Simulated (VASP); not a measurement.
# Ru16C (a cell with a defect) in VASP: single point with PBE

Aim: the single point of Ru16C (a cell with a defect) with PBE.

Everything below comes from runs of VASP 6.6.1. Logs are shortened: lines on timing, memory, paths and dates and some standing lists are left out, and cuts for length are marked.

### Step 1. The cell of the first run

The cell holds a defect, 17 atoms: a = 5.445 Å, b = 5.445 Å, c = 8.574 Å, α = 90.00°, β = 90.00°, γ = 120.00°.

### Step 2. Single point, PBE

INCAR reads:

```
PREC = Accurate
ENCUT = 520
EDIFF = 1E-6
ISMEAR = 1
SIGMA = 0.1
LREAL = Auto
LASPH = True
NELM = 60
ALGO = Normal
ISIF = 2
LWAVE = False
LCHARG = False
GGA = PE
NBANDS = 128
```

KPOINTS reads:

```
Automatic mesh
0
Gamma
  4 4 2
```

POSCAR reads:

```
Ru16C
1.0
    5.4453429783      0.0000000589      0.0000000000
   -2.7226715401      4.7158053221      0.0000000000
    0.0000000000      0.0000000000      8.5740128100
Ru C
16 1
Direct
    0.1677178002      0.3348603342      0.1221079026
    0.3224211912      0.1475474955      0.3698770570
    0.1460450867      0.3239700516      0.6301023659
    0.3331579552      0.1691345081      0.8778307972
    0.1652829591      0.8336802842      0.1163023515
    0.3223603635      0.6767324614      0.3698927856
    0.1653165220      0.8335573514      0.6332093790
    0.3331233144      0.6659122693      0.8778419704
    0.6642631853      0.3345066458      0.1220843332
    0.8322673477      0.1670080438      0.3667079390
    0.6750885720      0.3238349726      0.6300316406
    0.8323048465      0.1669341986      0.8836306526
    0.6643284869      0.8314894022      0.1220960812
    0.8513808444      0.6765932701      0.3698155412
    0.6751135466      0.8530758032      0.6300793396
    0.8297574380      0.6657610161      0.8778256307
    0.4987661459      0.5003386360      0.4999893539
```

Potentials or basis: VASP PAW PBE potentials, release 64 (Ru_pv, C).

Run with:

```console
cat potpaw_PBE.64/Ru_pv/POTCAR potpaw_PBE.64/C/POTCAR > POTCAR
mpirun -np 1 vasp_std > vasp.out
```

OUTCAR:

```text
PREC = Accurate
   ENCUT = 520
   EDIFF = 1E-6
   ISMEAR = 1
   LREAL = Auto
   LASPH = True
   NELM = 60
   ISIF = 2
   GGA = PE

 ion  position               nearest neighbor table
   1  0.168  0.335  0.122-  12 2.59   8 2.61   4 2.61  10 2.63   6 2.67   2 2.67  13 2.70   9 2.70
                             5 2.72   5 2.72   9 2.74  13 2.74
   2  0.322  0.148  0.370-  17 2.00   6 2.56  14 2.56   5 2.63   9 2.67   1 2.67   7 2.70  10 2.72
                            10 2.72  11 2.78   3 2.78  14 2.88   6 2.88
   3  0.146  0.324  0.630-  17 2.00  11 2.56  15 2.56  12 2.63   4 2.67   8 2.67  10 2.70   7 2.72
                             7 2.72   6 2.78   2 2.78  15 2.88  11 2.88
   4  0.333  0.169  0.878-   5 2.59   9 2.61   1 2.61   7 2.63   3 2.67  11 2.67  16 2.70   8 2.71
                            12 2.72  12 2.72   8 2.74  16 2.74
   5  0.165  0.834  0.116-   4 2.59  16 2.59   8 2.59  14 2.63   2 2.63   6 2.63  13 2.72   9 2.72
                             1 2.72   1 2.72   9 2.72  13 2.72
   6  0.322  0.677  0.370-  17 2.00   2 2.56  14 2.56   5 2.63   1 2.67  13 2.67   7 2.70  10 2.72
                            10 2.72  15 2.78   3 2.78  14 2.88   2 2.88
   7  0.165  0.834  0.633-   8 2.63  16 2.63   4 2.63   6 2.70   2 2.70  14 2.70   3 2.72  15 2.72
                            11 2.72  11 2.72  15 2.72   3 2.72
   8  0.333  0.666  0.878-   5 2.59   1 2.61  13 2.61   7 2.63   3 2.67  15 2.67  16 2.70   4 2.71
                            12 2.72  12 2.72   4 2.74  16 2.74
   9  0.664  0.335  0.122-  12 2.59   4 2.61  16 2.61  10 2.63   2 2.67  14 2.67   1 2.70  13 2.71
                             5 2.72   5 2.72  13 2.74   1 2.74
  10  0.832  0.167  0.367-   1 2.63  13 2.63   9 2.63   3 2.70  11 2.70  15 2.70   2 2.72   6 2.72
                            14 2.72  14 2.72   6 2.72   2 2.72
  11  0.675  0.324  0.630-  17 2.00  15 2.56   3 2.56  12 2.63  16 2.67   4 2.67  10 2.70   7 2.72
                             7 2.72   2 2.78  14 2.78   3 2.88  15 2.88
  12  0.832  0.167  0.884-   1 2.59  13 2.59   9 2.59   3 2.63  15 2.63  11 2.63   4 2.72   8 2.72
                            16 2.72   8 2.72  16 2.72   4 2.72
  13  0.664  0.831  0.122-  12 2.59  16 2.61   8 2.61  10 2.63  14 2.67   6 2.67   1 2.70   9 2.71
                             5 2.72   5 2.72   9 2.74   1 2.74
  14  0.851  0.677  0.370-  17 2.00   6 2.56   2 2.56   5 2.63  13 2.67   9 2.67   7 2.70  10 2.72
                            10 2.72  11 2.78  15 2.78   2 2.88   6 2.88
  15  0.675  0.853  0.630-  17 2.00  11 2.56   3 2.56  12 2.63  16 2.67   8 2.67  10 2.70   7 2.72
                             7 2.72   6 2.78  14 2.78   3 2.88  11 2.88
  16  0.830  0.666  0.878-   5 2.59  13 2.61   9 2.61   7 2.63  15 2.67  11 2.67   4 2.70   8 2.70
                            12 2.72  12 2.72   8 2.74   4 2.74
  17  0.499  0.500  0.500-  14 2.00  15 2.00   3 2.00  11 2.00   6 2.00   2 2.00

  LATTYP: Found a hexagonal cell.
 ALAT       =     5.4453429783
 C/A-ratio  =     1.5745588192

  Lattice vectors:

 A1 = (   5.4453429783,   0.0000000589,   0.0000000000)
 A2 = (  -2.7226715401,   4.7158053221,   0.0000000000)
 A3 = (   0.0000000000,   0.0000000000,   8.5740128100)

Analysis of symmetry for initial positions (statically):
[... 167 lines left out ...]
   IALGO  =     38    algorithm
   IMIX   =      4    mixing-type and parameters
     AMIX     =   0.40;   BMIX     =  1.00
     AMIX_MAG =   1.60;   BMIX_MAG =  1.00
  volume/ion in A,a.u.               =      12.95        87.40
  Fermi-wavevector in a.u.,A,eV,Ry     =   1.656271  3.129898 37.323954  2.743233
  Thomas-Fermi vector in A             =   2.744224
   LORBIT       =      0    0 simple, 1 ext, 2 COOP (PROOUT), +10 PAW based schemes
   GGA     = PE    functional components
   LHFCALC =     F    Hartree Fock is set to
   AEXX    =    0.0000 exact exchange contribution
   IVDW    =     0    specifies the selected vdW correction
   LEPSILON=     F    determine dielectric tensor
   LRPA    =     F    only Hartree local field effects (RPA)
 non-spin polarized calculation
 Methfessel and Paxton  Order N= 1 SIGMA  =   0.10
  energy-cutoff  :      520.00
  volume of cell :      220.17
 maximum number of plane-waves:      5996
   NGX = 21   NGY = 21   NGZ = 31

 number of electron     228.0000005 magnetization

 Free energy of the ion-electron system (eV)
  ---------------------------------------------------
  ext. energy  EPLUGINS =         0.00000000
  ---------------------------------------------------
  free energy    TOTEN  =      -155.08142005 eV

  energy without entropy =     -155.08800843  energy(sigma->0) =     -155.08361618

 E-fermi :  13.1460     XC(G=0): -14.1699

 val. band max:       13.1297864540   @ k =   0.0000   0.0000   0.5000
 cond. band min:      13.1589066468   @ k =   0.2500   0.0000   0.0000
 fundamental gap:      0.0291201928
 Fermi energy:        13.1460334069

 k-point     1 :       0.0000    0.0000    0.0000
  band No.  band energies     occupation
      1     -30.8755      2.00000
      2     -30.7540      2.00000
      3     -30.6410      2.00000
      4     -30.5812      2.00000
      5     -30.5811      2.00000
      6     -30.5398      2.00000
[... 2569 lines left out ...]
    125      13.8792     -0.00000
    126      14.0355     -0.00000
 [bands above 126 left out]

------------------------ aborting loop because EDIFF is reached ----------------------------------------

  FORCE on cell =-STRESS in cart. coord.  units (eV):
  Direction    XX          YY          ZZ          XY          YZ          ZX
  --------------------------------------------------------------------------------------
  -------------------------------------------------------------------------------------
  Total       13.8269616     13.8405989     21.1422370     -0.0067432     -0.0031756     -0.0020154
  in kB      100.6171706    100.7164076    153.8495682     -0.0490695     -0.0231082     -0.0146656
  external PRESSURE =     118.3943821 kB  Pullay stress =       0.0000000 kB

 VOLUME and BASIS-vectors are now :
 -----------------------------------------------------------------------------
  energy-cutoff  :      520.00
  volume of cell :      220.17
      direct lattice vectors                 reciprocal lattice vectors
     5.445342978  0.000000059  0.000000000     0.183643160  0.106026431  0.000000000
    -2.722671540  4.715805322  0.000000000    -0.000000002  0.212052857  0.000000000
     0.000000000  0.000000000  8.574012810     0.000000000  0.000000000  0.116631503

 POSITION                                       TOTAL-FORCE (eV/Angst)
 -----------------------------------------------------------------------------------
      0.00157      1.57914      1.04695         0.002445     -0.004206      0.008813
      1.35397      0.69581      3.17133        -0.004150     -0.010873     -0.015451
     -0.08680      1.52778      5.40251        -0.010299     -0.007904      0.010689
      1.35366      0.79761      7.52653         0.003244      0.001621     -0.009709
     -1.36982      3.93147      0.99718         0.009072     -0.004052      0.005811
     -0.08716      3.19134      3.17147        -0.006994      0.002666     -0.019684
[... 9 lines left out ...]
      2.70567      3.13960      7.52649         0.003176      0.000715     -0.007661
      1.35369      2.35950      4.28692         0.002551     -0.003885     -0.001751
 -----------------------------------------------------------------------------------
    total drift:                               -0.000366     -0.000990      0.001342

  FREE ENERGIE OF THE ION-ELECTRON SYSTEM (eV)
  ---------------------------------------------------
  free  energy   TOTEN  =      -155.0814200526 eV

  energy  without entropy=     -155.0880084292  energy(sigma->0) =     -155.08361618
```

OSZICAR:

```text
N       E                     dE             d eps       ncg     rms          rms(c)
DAV:   1     0.313448361756E+04    0.31345E+04   -0.13711E+05  5240   0.200E+03
DAV:   2     0.758896661159E+01   -0.31269E+04   -0.30663E+04  5240   0.633E+02
DAV:   3    -0.158590885277E+03   -0.16618E+03   -0.15902E+03  7144   0.129E+02
DAV:   4    -0.167620537169E+03   -0.90297E+01   -0.87514E+01  6256   0.221E+01
DAV:   5    -0.167908413985E+03   -0.28788E+00   -0.28420E+00  6176   0.372E+00    0.586E+01
DAV:   6    -0.156016022777E+03    0.11892E+02   -0.61030E+01  6296   0.259E+01    0.159E+01
DAV:   7    -0.156246911378E+03   -0.23089E+00   -0.11245E+01  6512   0.169E+01    0.108E+01
DAV:   8    -0.155256679162E+03    0.99023E+00   -0.72438E+00  6824   0.133E+01    0.585E+00
DAV:   9    -0.155213670600E+03    0.43009E-01   -0.13913E+00  6736   0.622E+00    0.377E+00
DAV:  10    -0.155105905122E+03    0.10777E+00   -0.77542E-01  6688   0.409E+00    0.189E+00
DAV:  11    -0.155084328439E+03    0.21577E-01   -0.15263E-01  6808   0.182E+00    0.479E-01
DAV:  12    -0.155082363775E+03    0.19647E-02   -0.25351E-02  6712   0.894E-01    0.287E-01
DAV:  13    -0.155081436868E+03    0.92691E-03   -0.94554E-03  6928   0.418E-01    0.842E-02
DAV:  14    -0.155081429825E+03    0.70430E-05   -0.54786E-04  6096   0.953E-02    0.476E-02
DAV:  15    -0.155081424775E+03    0.50499E-05   -0.21250E-04  6880   0.896E-02    0.341E-02
DAV:  16    -0.155081420690E+03    0.40857E-05   -0.56079E-05  6696   0.449E-02    0.113E-02
DAV:  17    -0.155081420249E+03    0.44038E-06   -0.11765E-05  5768   0.213E-02    0.737E-03
DAV:  18    -0.155081420053E+03    0.19668E-06   -0.28812E-06  3760   0.102E-02
   1 F= -.15508142E+03 E0= -.15508362E+03  d E =0.658838E-02
```

It took 15 min on 1 thread of Intel Xeon Platinum 8488C (Sapphire Rapids), shared host; peak memory 0.52 GiB.

Results:

| Item | Value |
| --- | --- |
| Free energy | -155.0814 eV |
| Pressure | 11.8 GPa |
| Largest force | 0.026 eV/Å |
| Band gap on the k mesh | zero (bands 114 and 115 overlap by 1.07 eV) |

Forces in eV/Å, atoms in the order of the input:
```
Ru   0.002 -0.004  0.009
Ru  -0.004 -0.011 -0.015
Ru  -0.010 -0.008  0.011
Ru   0.003  0.002 -0.010
Ru   0.009 -0.004  0.006
Ru  -0.007  0.003 -0.020
Ru  -0.001  0.004 -0.001
Ru   0.004  0.001 -0.007
Ru  -0.002  0.012  0.007
Ru  -0.010 -0.003  0.003
Ru   0.011 -0.003  0.023
Ru  -0.020  0.002 -0.008
Ru   0.000 -0.006  0.008
Ru   0.015  0.011 -0.013
Ru   0.004  0.008  0.015
Ru   0.003  0.001 -0.008
C    0.003 -0.004 -0.002
```

Caveat: the k points lie up to 0.37 Å⁻¹ apart, too coarse for converged energies and pressures of a metal.

The gap in the log of VASP goes by the Fermi energy; the results here count the filled bands.